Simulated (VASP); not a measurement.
# Si7O16 (a cell with a defect) in VASP: notebook

The runs below take Si7O16 (a cell with a defect) through single point, with LDA, PBE.

Program: VASP 6.6.1. These are calculated values, not measurements. Logs are shortened: lines on timing, memory, paths and dates and some standing lists are left out, and cuts for length are marked.

## Step 1: The cell of the first run

The cell holds a defect, 23 atoms: a = 8.726 Å, b = 8.726 Å, c = 7.186 Å, α = 65.69°, β = 65.69°, γ = 48.63°.

## Step 2: Single point, LDA

File INCAR:

```
SYSTEM = Si7O16
PREC = Accurate
ENCUT = 520
EDIFF = 1E-6
ISMEAR = -1
SIGMA = 0.01
LREAL = .False.
LASPH = .True.
NELM = 120
ALGO = Normal
ISIF = 2
LWAVE = .False.
LCHARG = .False.
GGA = CA
NELECT = 128.0
NBANDS = 79
GGA_COMPAT = .False.
```

File KPOINTS:

```
Automatic mesh
0
Gamma
  1 1 1
  0.25 0.25 0.25
```

File POSCAR:

```
Si7O16
1.0
    0.0000000000      5.0813926894      7.0944098913
    5.0813926894      0.0000000000      7.0944098913
    5.0813926894      5.0813926894      0.0000000000
Si O
7 16
Direct
    0.2587315813      0.2529349341      0.4495517899
    0.7395224158      0.7515232293      0.9592697692
    0.0620021580      0.7030368752      0.1317991300
    0.5899781729      0.1537130575      0.6143992291
    0.4103445674      0.8475362813      0.3579762965
    0.9379786572      0.2997709542      0.8965230135
    0.0006175319     -0.0000578821      0.3095140057
    0.1307342086      0.2494483053      0.6879476020
    0.5106609886      0.8287461226      0.1064634476
    0.4255314034      0.3107558554      0.7604143792
    0.9409498638      0.8678034620      0.2880762319
    0.4874630373      0.1784820235      0.4420021024
    0.8693622418      0.7592411946      1.0591073689
    0.2076751695      0.8416000155      0.4125614436
    0.7697921103      0.2862820674      0.8988415610
    0.0591366355      0.1324845288      0.0959681979
    0.5773994663      0.6885463154      0.4935685571
    0.2864648328      0.0987705243      0.3491096906
    0.8666812504      0.5197453478      0.9263970318
    0.2331694115      0.7149823673      0.9566781028
    0.7943119631      0.1574519697      0.4623256136
    0.1302884751      0.4818216899      0.3076474499
    0.7106484383      0.9016018892      0.7302089171
```

Potentials or basis: VASP PAW LDA potentials, release 64 (Si, O).

Started as:

```
cat potpaw_LDA.64/Si/POTCAR potpaw_LDA.64/O/POTCAR > POTCAR
mpirun -np 1 vasp_std > vasp.out
```

OUTCAR:

```text
SYSTEM = Si7O16
   PREC = Accurate
   ENCUT = 520
   EDIFF = 1E-6
   ISMEAR = -1
   LREAL = .False.
   LASPH = .True.
   NELM = 120
   ISIF = 2
   GGA = CA
   NELECT = 128.0

 ion  position               nearest neighbor table
   1  0.259  0.253  0.450-  22 1.61   8 1.62  18 1.62  12 1.62   4 3.03   5 3.12
   2  0.740  0.752  0.959-  19 1.61  13 1.62  23 1.62   9 1.62   5 3.03   4 3.10
   3  0.062  0.703  0.132-  20 1.54  13 1.66  22 1.66  11 1.67   7 2.99
   4  0.590  0.154  0.614-  10 1.54  23 1.67  21 1.68  12 1.68   7 3.01   1 3.03   2 3.10
   5  0.410  0.848  0.358-  17 1.54  18 1.67   9 1.68  14 1.68   7 3.01   2 3.03   1 3.12
   6  0.938  0.300  0.897-  15 1.54   8 1.66  19 1.66  16 1.67   7 3.00
   7  0.001  1.000  0.310-  16 1.62  11 1.62  21 1.64  14 1.64   3 2.99   6 3.00   5 3.01   4 3.01

   8  0.131  0.249  0.688-   1 1.62   6 1.66
   9  0.511  0.829  0.106-   2 1.62   5 1.68
  10  0.426  0.311  0.760-   4 1.54
  11  0.941  0.868  0.288-   7 1.62   3 1.67
  12  0.487  0.178  0.442-   1 1.62   4 1.68
  13  0.869  0.759  0.059-   2 1.62   3 1.66
  14  0.208  0.842  0.413-   7 1.64   5 1.68
  15  0.770  0.286  0.899-   6 1.54
  16  0.059  0.132  0.096-   7 1.62   6 1.67
  17  0.577  0.689  0.494-   5 1.54
  18  0.286  0.099  0.349-   1 1.62   5 1.67
  19  0.867  0.520  0.926-   2 1.61   6 1.66
  20  0.233  0.715  0.957-   3 1.54
  21  0.794  0.157  0.462-   7 1.64   4 1.68
  22  0.130  0.482  0.308-   1 1.61   3 1.66
  23  0.711  0.902  0.730-   2 1.62   4 1.67

  LATTYP: Found a body centered tetragonal cell.
 ALAT       =     7.1861744571
 C/A-ratio  =     1.9744608021

  Lattice vectors:

 A1 = (  -5.0813926894,   0.0000000000,   7.0944098913)
 A2 = (   5.0813926894,   0.0000000000,   7.0944098913)
 A3 = (   0.0000000000,   5.0813926894,  -7.0944098913)

Analysis of symmetry for initial positions (statically):
=====================================================================
 Subroutine PRICEL returns:
 Original cell was already a primitive cell.

 Routine SETGRP: Setting up the symmetry group for a
 body centered tetragonal supercell.

 Subroutine GETGRP returns: Found  1 space group operations
 (whereof  1 operations were pure point group operations)
 out of a pool of 16 trial point group operations.

The static configuration has the point symmetry C_1 .

Analysis of symmetry for dynamics (positions and initial velocities):
=====================================================================
 Subroutine PRICEL returns:
[... 135 lines left out ...]
   NFREE  =      0    steps in history (QN), initial steepest desc. (CG)
   ISIF   =      2    stress and relaxation
   ISYM   =      2    0-nonsym 1-usesym 2-fastsym
   POTIM  = 0.5000    time-step for ionic-motion
   TEBEG  =    0.0;   TEEND  =   0.0 temperature during run
   PSTRESS=    0.0 pullay stress
   NELECT =     128.0000    total number of electrons
   NUPDOWN=      -1.0000    fix difference up-down
   EMIN   =  10.00;   EMAX   =-10.00  energy-range for DOS
   EFERMI =   0.00;   METHOD = LEGACY
   ISMEAR =    -1;   SIGMA  =   0.01  broadening in eV -4-tet -1-fermi 0-gaus
   EFERMI_NEDOS =   21; number of points for ismear=-14 and -15
   IALGO  =     38    algorithm
   IMIX   =      4    mixing-type and parameters
     AMIX     =   0.40;   BMIX     =  1.00
     AMIX_MAG =   1.60;   BMIX_MAG =  1.00
  volume/ion in A,a.u.               =      15.93       107.49
  Fermi-wavevector in a.u.,A,eV,Ry     =   1.153031  2.178912 18.088672  1.329480
  Thomas-Fermi vector in A             =   2.289678
   LORBIT       =      0    0 simple, 1 ext, 2 COOP (PROOUT), +10 PAW based schemes
   GGA     = CA    functional components
   LHFCALC =     F    Hartree Fock is set to
   AEXX    =    0.0000 exact exchange contribution
   IVDW    =     0    specifies the selected vdW correction
   LEPSILON=     F    determine dielectric tensor
   LRPA    =     F    only Hartree local field effects (RPA)
 non-spin polarized calculation
  energy-cutoff  :      520.00
  volume of cell :      366.36
 maximum number of plane-waves:      9873
 NGX is ok and might be reduce to    70

 number of electron     128.0000005 magnetization

 Free energy of the ion-electron system (eV)
  ---------------------------------------------------
  ext. energy  EPLUGINS =         0.00000000
  ---------------------------------------------------
  free energy    TOTEN  =      -184.43758857 eV

  energy without entropy =     -184.43758857  energy(sigma->0) =     -184.43758857

 E-fermi :   0.5173     XC(G=0):  -8.7625

 val. band max:        0.2257151595   @ k =   0.2500   0.2500   0.2500
 cond. band min:       4.4121173116   @ k =   0.0000   0.0000  -0.2500
 fundamental gap:      4.1864021521
 Fermi energy:         0.5172548867

 k-point     1 :       0.2500    0.2500    0.2500
  band No.  band energies     occupation
      1     -20.4012      2.00000
      2     -19.9114      2.00000
      3     -19.8095      2.00000
      4     -19.4130      2.00000
      5     -19.2469      2.00000
      6     -19.1994      2.00000
[... 305 lines left out ...]
     75       8.0885      0.00000
     76       8.1389      0.00000
 [bands above 76 left out]

------------------------ aborting loop because EDIFF is reached ----------------------------------------

  FORCE on cell =-STRESS in cart. coord.  units (eV):
  Direction    XX          YY          ZZ          XY          YZ          ZX
  --------------------------------------------------------------------------------------
  -------------------------------------------------------------------------------------
  Total       17.0023415     16.6897530     15.5996507     -0.3320685     -1.1653930      1.0561033
  in kB       74.3545463     72.9875360     68.2203067     -1.4522003     -5.0964901      4.6185452
  external PRESSURE =      71.8541297 kB  Pullay stress =       0.0000000 kB

 VOLUME and BASIS-vectors are now :
 -----------------------------------------------------------------------------
  energy-cutoff  :      520.00
  volume of cell :      366.36
      direct lattice vectors                 reciprocal lattice vectors
     0.000000000  5.081392689  7.094409891    -0.098398221  0.098398221  0.070478025
     5.081392689  0.000000000  7.094409891     0.098398221 -0.098398221  0.070478025
     5.081392689  5.081392689  0.000000000     0.098398221  0.098398221 -0.070478025

 POSITION                                       TOTAL-FORCE (eV/Angst)
 -----------------------------------------------------------------------------------
      3.56961      3.59907      3.62997        -0.004783     -0.037144     -0.017485
      8.69321      8.63223     10.57809        -0.034262      0.009965      0.009653
      4.24213      0.98478      5.42750         0.121109     -0.024952     -0.164921
      3.90308      6.11991      5.27605        -0.171234     -0.017661      0.004142
      6.12568      3.90414      8.92392        -0.001228     -0.167729      0.005583
      6.07884      9.32182      8.78110        -0.017566      0.121325      0.160664
[... 15 lines left out ...]
      4.01160      2.22532      4.34256        -0.056444      0.048245      0.125649
      8.29187      7.32156     11.43796         0.311394      0.041807      0.066031
 -----------------------------------------------------------------------------------
    total drift:                               -0.000774     -0.000531      0.000791

  FREE ENERGIE OF THE ION-ELECTRON SYSTEM (eV)
  ---------------------------------------------------
  free  energy   TOTEN  =      -184.4375885719 eV

  energy  without entropy=     -184.4375885719  energy(sigma->0) =     -184.43758857
```

OSZICAR:

```text
N       E                     dE             d eps       ncg     rms          rms(c)
DAV:   1     0.880710844674E+03    0.88071E+03   -0.65342E+04   640   0.146E+03
DAV:   2    -0.138478287259E+03   -0.10192E+04   -0.99373E+03   812   0.335E+02
DAV:   3    -0.215301799657E+03   -0.76824E+02   -0.76474E+02   728   0.101E+02
DAV:   4    -0.216606666308E+03   -0.13049E+01   -0.13013E+01   776   0.141E+01
DAV:   5    -0.216634979957E+03   -0.28314E-01   -0.28285E-01   752   0.199E+00    0.410E+01
DAV:   6    -0.185504746080E+03    0.31130E+02   -0.14252E+02   720   0.398E+01    0.198E+01
DAV:   7    -0.184931335832E+03    0.57341E+00   -0.49117E+00   752   0.783E+00    0.764E+00
DAV:   8    -0.184502165460E+03    0.42917E+00   -0.57546E-01   744   0.287E+00    0.276E+00
DAV:   9    -0.184433806503E+03    0.68359E-01   -0.12660E-01   816   0.172E+00    0.563E-01
DAV:  10    -0.184436136852E+03   -0.23303E-02   -0.16810E-02   752   0.521E-01    0.369E-01
DAV:  11    -0.184437515656E+03   -0.13788E-02   -0.60678E-03   736   0.290E-01    0.111E-01
DAV:  12    -0.184437541658E+03   -0.26002E-04   -0.11229E-03   784   0.158E-01    0.437E-02
DAV:  13    -0.184437579469E+03   -0.37811E-04   -0.17859E-04   752   0.519E-02    0.199E-02
DAV:  14    -0.184437587288E+03   -0.78192E-05   -0.33115E-05   744   0.247E-02    0.880E-03
DAV:  15    -0.184437588410E+03   -0.11216E-05   -0.46525E-06   664   0.973E-03    0.566E-03
DAV:  16    -0.184437588572E+03   -0.16181E-06   -0.32020E-06   656   0.885E-03
   1 F= -.18443759E+03 E0= -.18443759E+03  d E =-.653000E-13
```

Wall time 5.5 min (1 thread of Intel Xeon (Emerald Rapids), shared host); peak memory 0.44 GiB.

What came out:

- Free energy: -184.4376 eV
- Largest force: 0.511 eV/Å

Forces in eV/Å, atoms in the order of the input:
```
Si  -0.005 -0.037 -0.017
Si  -0.034  0.010  0.010
Si   0.121 -0.025 -0.165
Si  -0.171 -0.018  0.004
Si  -0.001 -0.168  0.006
Si  -0.018  0.121  0.161
Si   0.034  0.045 -0.012
O    0.033 -0.137  0.029
O    0.119  0.326  0.186
O   -0.470  0.006 -0.033
O   -0.191  0.059  0.314
O    0.337  0.112 -0.200
O   -0.128  0.084 -0.068
O    0.014 -0.330  0.389
O    0.021  0.282  0.354
O    0.086 -0.172 -0.304
O    0.010 -0.455  0.025
O    0.012  0.302 -0.037
O    0.033 -0.087 -0.090
O    0.268 -0.002 -0.352
O   -0.325 -0.006 -0.393
O   -0.056  0.048  0.126
O    0.311  0.042  0.066
```

Caveat: the cell carries a net charge on a neutralising background, which shifts energy and pressure; the cell is charged against a uniform background, so pressure and absolute levels hang on convention.

## Step 3: Single point, PBE

File INCAR:

```
SYSTEM = Si7O16
  PREC = Accurate
  ENCUT = 520
  EDIFF = 1E-6
  ISMEAR = 0
  SIGMA = 0.01
  LREAL = .FALSE.
  LASPH = .TRUE.
  NELM = 120
  ALGO = Normal
  ISIF = 2
  LWAVE = .FALSE.
  LCHARG = .FALSE.
  GGA = PE
  NELECT = 128.0
  NBANDS = 79
  GGA_COMPAT = .FALSE.
```

KPOINTS is that of step 2.

POSCAR, as its differences from that of step 2:

```diff
@@ -2,5 +2,5 @@
 1.0
-    0.0000000000      5.0813926894      7.0944098913
-    5.0813926894      0.0000000000      7.0944098913
-    5.0813926894      5.0813926894      0.0000000000
+    0.0000000000      5.0813926900      7.0944098900
+    5.0813926900      0.0000000000      7.0944098900
+    5.0813926900      5.0813926900      0.0000000000
 Si O
```

Potentials or basis: VASP PAW PBE potentials, release 64 (Si, O).

Started as:

```
cat potpaw_PBE.64/Si/POTCAR potpaw_PBE.64/O/POTCAR > POTCAR
mpirun -np 1 vasp_std > vasp.out
```

Wall time 5.9 min (1 thread of Intel Xeon 8481C, shared host); peak memory 0.59 GiB.

The run converged. Its results:

| Property | Result |
| --- | --- |
| Free energy | -167.9097 eV |
| Largest force | 0.181 eV/Å |

Forces in eV/Å, atoms in the order of the input:
```
Si   0.015 -0.028 -0.013
Si  -0.026  0.031  0.007
Si   0.074 -0.020 -0.165
Si  -0.133 -0.012  0.026
Si   0.005 -0.127 -0.016
Si  -0.012  0.073  0.158
Si   0.014  0.024 -0.011
O    0.009 -0.003 -0.011
O    0.044 -0.003  0.004
O    0.141 -0.017 -0.021
O   -0.023 -0.009  0.002
O    0.011  0.024 -0.001
O    0.003  0.041 -0.001
O    0.001  0.002  0.016
O    0.007 -0.081 -0.144
O    0.015 -0.005  0.002
O   -0.022  0.155  0.016
O   -0.028  0.015 -0.030
O   -0.018 -0.010 -0.024
O   -0.095 -0.004  0.151
O    0.007 -0.011 -0.022
O    0.003 -0.022  0.040
O    0.008 -0.012  0.036
```

Levels at points of the mesh, in eV from the Fermi level:
| k point | band 62 | band 63 | band 64 | band 65 | band 66 | band 67 |
| --- | --- | --- | --- | --- | --- | --- |
| (0.25, 0.25, 0.25) | -0.23 | -0.18 | -0.06 | 4.33 | 6.41 | 6.72 |

Caveat: the cell carries a net charge on a neutralising background, which shifts energy and pressure; the cell is charged against a uniform background, so pressure and absolute levels hang on convention.
